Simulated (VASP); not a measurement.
Crystal: Si2Ge3.

```xyz
10
Lattice="2.9571 0.0000 0.0000 -1.4786 2.5609 0.0000 0.0000 0.0000 23.3052" Properties=species:S:1:pos:R:3 pbc="T T T"
Si    0.0000    1.7073   15.1484
Si    1.4786    0.8536    8.1568
Si    1.4786    0.8536   12.8179
Si    1.4786    0.8536   22.1399
Ge    0.0000    1.7073    1.1653
Ge    0.0000    1.7073    5.8263
Ge    0.0000    1.7073   10.4873
Ge    0.0000    1.7073   19.8094
Ge    1.4786    0.8536    3.4958
Ge    1.4786    0.8536   17.4789
```

| Property | Result |
| --- | --- |
| Program | VASP 6.6.1 |
| Task | relaxation of cell and atoms |
| Functional | PBE |
| Potentials or basis | VASP PAW PBE potentials, release 64 (Si, Ge_d) |
| Cutoff | 600 eV |
| k mesh | 6 × 6 × 1 |
| Occupations | gaussian, width 0.1 eV |
| Spin | no spin polarisation |

At the start: pressure -1.4 GPa; volume 17.65 Å³/atom.

Problem. Where does the relaxation end?

Solution. Over 43 steps the energy falls by 54.1 meV/atom and the volume is 17.68 Å³/atom (+0.2 %); space group P3m1 (No. 156, to 0.1 Å) before and after.

The path:
```
step  energy change (eV)  largest force (eV/Å)  pressure (GPa)  volume (Å³)
   1              0.0000                0.4700           -1.38       176.49
   3             -0.2060                0.6240            1.13       172.10
   5             -0.3828                0.2357            0.14       175.75
   7             -0.3895                0.1933           -0.15       176.74
   9             -0.4377                0.1614           -0.11       175.37
  11             -0.4465                0.1122            0.48       173.88
  13             -0.4537                0.1201            0.68       173.67
  15             -0.4618                0.2996           -0.57       177.91
  17             -0.4701                0.1141           -0.13       176.34
  19             -0.4793                0.1096           -0.47       176.63
  21             -0.4876                0.1533           -0.08       175.43
  23             -0.4902                0.2008            0.62       174.28
  25             -0.5018                0.1234            0.37       174.93
  27             -0.5035                0.1669            0.32       175.15
  29             -0.5092                0.2080           -0.01       176.23
  31             -0.5152                0.2161           -0.52       177.42
  33             -0.5201                0.3619           -0.03       177.78
  35             -0.5356                0.1583            0.12       177.03
  37             -0.5381                0.0707            0.11       177.37
  39             -0.5396                0.0492           -0.13       177.82
  41             -0.5405                0.0404            0.00       177.33
  43             -0.5411                0.0387            0.24       176.79
```

Final structure:
```yaml
crystal:
  lattice:
    - [2.99878, 0.00000, 0.00000]
    - [-1.49939, 2.59702, 0.00000]
    - [0.00000, 0.00000, 22.70076]
  atoms:
    - { symbol: Si, position: [0.33333, 0.66667, 0.63963] }
    - { symbol: Si, position: [0.66667, 0.33333, 0.36231] }
    - { symbol: Si, position: [0.66667, 0.33333, 0.55577] }
    - { symbol: Si, position: [0.66667, 0.33333, 0.94057] }
    - { symbol: Ge, position: [0.33333, 0.66667, 0.03715] }
    - { symbol: Ge, position: [0.33333, 0.66667, 0.27080] }
    - { symbol: Ge, position: [0.33333, 0.66667, 0.46423] }
    - { symbol: Ge, position: [0.33333, 0.66667, 0.84204] }
    - { symbol: Ge, position: [0.66667, 0.33333, 0.15753] }
    - { symbol: Ge, position: [0.66667, 0.33333, 0.72996] }
```

Caveat: the k points lie up to 0.40 Å⁻¹ apart in the final cell, too coarse for converged energies and pressures of a metal.

The PBE cell relaxation behind this (10 atoms in its input) took 34 min on one MPI rank of Intel Xeon 6975P-C (Granite Rapids). Command: `mpirun -np 1 vasp_std > vasp.out`. The host was shared with other jobs.
